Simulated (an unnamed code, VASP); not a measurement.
**ZnS: VASP beside the unnamed code**

Contents of INCAR:

```
PREC = Accurate
ENCUT = 500
EDIFF = 1E-6
ISMEAR = 0
SIGMA = 0.05
LREAL = False
LASPH = True
NELM = 120
ALGO = Normal
ISIF = 2
LWAVE = False
LCHARG = False
GGA = PE
NBANDS = 66
GGA_COMPAT = False
```

KPOINTS

```
regular mesh
0
Gamma
  6 6 2
```

File POSCAR:

```
ZnS
1.0
    3.8255160731      0.0068301193      0.0344408924
   -1.9068429797      3.3536930965     -0.0071545999
    0.1689638161      0.0570215445     18.4124845430
Zn S
6 6
Direct
    0.0067350661     -0.0588047135      0.0055018559
    0.0028339680      0.0081224768      0.4940659122
    0.3872462658      0.8193533140      0.1797161155
    0.6081151537      0.3510467766      0.6537805191
    0.6638323919      0.3252006937      0.3157151902
    0.2063359233      0.5031790665      0.8182676759
   -0.0835368686      0.0096036712      0.1371737404
    0.0370205005     -0.0630169428      0.6425039696
    0.4344919447      0.6703776677      0.3010030019
    0.6995575472      0.3348376259      0.7893815185
    0.6956938596      0.4015426797      0.4613084839
    0.3416742478      0.6985576841      0.9515820169
```

Input for the unnamed code:

```yaml
crystal:
  lattice:
    - [3.8255160731, 0.0068301193, 0.0344408924]
    - [-1.9068429797, 3.3536930965, -0.0071545999]
    - [0.1689638161, 0.0570215445, 18.412484543]
  atoms:
    - { symbol: Zn, position: [0.0067350661, -0.0588047135, 0.0055018559] }
    - { symbol: Zn, position: [0.002833968, 0.0081224768, 0.4940659122] }
    - { symbol: Zn, position: [0.3872462658, 0.819353314, 0.1797161155] }
    - { symbol: Zn, position: [0.6081151537, 0.3510467766, 0.6537805191] }
    - { symbol: Zn, position: [0.6638323919, 0.3252006937, 0.3157151902] }
    - { symbol: Zn, position: [0.2063359233, 0.5031790665, 0.8182676759] }
    - { symbol: S, position: [-0.0835368686, 0.0096036712, 0.1371737404] }
    - { symbol: S, position: [0.0370205005, -0.0630169428, 0.6425039696] }
    - { symbol: S, position: [0.4344919447, 0.6703776677, 0.3010030019] }
    - { symbol: S, position: [0.6995575472, 0.3348376259, 0.7893815185] }
    - { symbol: S, position: [0.6956938596, 0.4015426797, 0.4613084839] }
    - { symbol: S, position: [0.3416742478, 0.6985576841, 0.9515820169] }
basis:
  ecutwfc: 420
kpoints:
  mp_grid: { grid: [6, 6, 2] }
hamiltonian:
  xc: pbe
scf:
  occupations: { method: gaussian, width: 0.05 }
output:
  forces: true
  stress: true
  eigenvalues: true
```

Change from the starting cell: all atoms moved at random, sigma 0.25 Å a component, cell strained at random, sigma 0.01.

Alike in both runs: task single point; functional PBE; k mesh 6 × 6 × 2; occupations gaussian, width 0.05 eV; no spin polarisation.

|  | VASP | unnamed code |
| --- | --- | --- |
| version | VASP 6.6.1 | unnamed code |
| potentials or method | VASP PAW PBE potentials, release 64 (Zn, S) | scalar-relativistic, plane waves, PAW |
| plane-wave cutoff (eV) | 500 | 420 |
| valence electrons in the cell | 108 | 108 |

The unnamed code gave:

- gap on the k mesh at the Fermi level (eV): 0.40
- least direct gap on the mesh (eV): 0.40
- pressure (GPa): 11.7
- traceless stress, the component that is largest in VASP (GPa): 8.75
- rms of the force components (eV/Å): 3.312

**Question.** Estimate VASP's values.

**Answer.** gap on the k mesh at the Fermi level (eV): 0.40; least direct gap on the mesh (eV): 0.40; pressure (GPa): 11.9; traceless stress, the component that is largest in VASP (GPa): 8.86; rms of the force components (eV/Å): 3.335.

Atom by atom the forces differ by 0.025 eV/Å (rms over components).

Cost of the runs:

- unnamed code: 15 s of wall time on 2 threads of an Intel Xeon 6975P-C (Granite Rapids), started by `dft run input.yaml --threads 2 --pin off --max-ram 5120MiB --backend cpu --events-out ev --progress --plain --runs-dir out`.

Each time is that of a single run on a shared host, so it is rough. A time includes anything else that the run computed. The unnamed code was a development build.
